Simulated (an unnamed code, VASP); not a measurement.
**LiF: VASP beside the unnamed code**

```
CELL_PARAMETERS angstrom
2.98946 0.00000 0.00000
-1.49473 2.58895 0.00000
0.00000 0.00000 4.17388
ATOMIC_POSITIONS crystal
Li 0.33333 0.66667 0.38398
Li 0.66667 0.33333 0.88398
F 0.33333 0.66667 0.99102
F 0.66667 0.33333 0.49102
```

Alike in both runs: task single point; functional LDA; k mesh 9 × 9 × 6; occupations gaussian, width 0.05 eV; no spin polarisation.

```csv
,VASP,unnamed code
version,VASP 6.6.1,unnamed code
potentials or method,"VASP PAW LDA potentials, release 64 (Li_sv, F)","scalar-relativistic, plane waves, PAW"
plane-wave cutoff (eV),520,520
valence electrons in the cell,20,20
```

|  | VASP | unnamed code | unnamed code less VASP |
| --- | --- | --- | --- |
| gap on the k mesh at the Fermi level (eV) | 8.49 | 8.51 | +0.019 |
| least direct gap on the mesh (eV) | 8.49 | 8.51 | +0.019 |
| rms of the force components (eV/Å) | 0.600 | 0.585 | -0.0151 |

LDA's correlation is that of Perdew and Zunger in VASP and of Perdew and Wang (1992) in the unnamed code. Atom by atom the forces differ by 0.015 eV/Å (rms over components).

Noted on VASP's run: the cutoff is under 1.25 times that of the potentials, so the pressure is a little rough.

Cost of the runs:

|  | VASP | unnamed code |
| --- | --- | --- |
| wall time | not given | 0.7 s |
| run on | 1 core | 1 thread |
| processor | Intel Xeon Platinum 8259CL (Skylake/Cascade Lake) | AMD EPYC 9R45 (Zen 5) |
| launch command | `mpirun -np 1 vasp_std > vasp.out` | `dft run input.yaml --threads 1 --pin off --max-ram 2048MiB --backend cpu --events-out ev --progress --plain --runs-dir out` |

Each time is that of a single run on a host shared with other jobs, which can slow it. A run may also have computed things that aren't shown. The unnamed code was a development build.
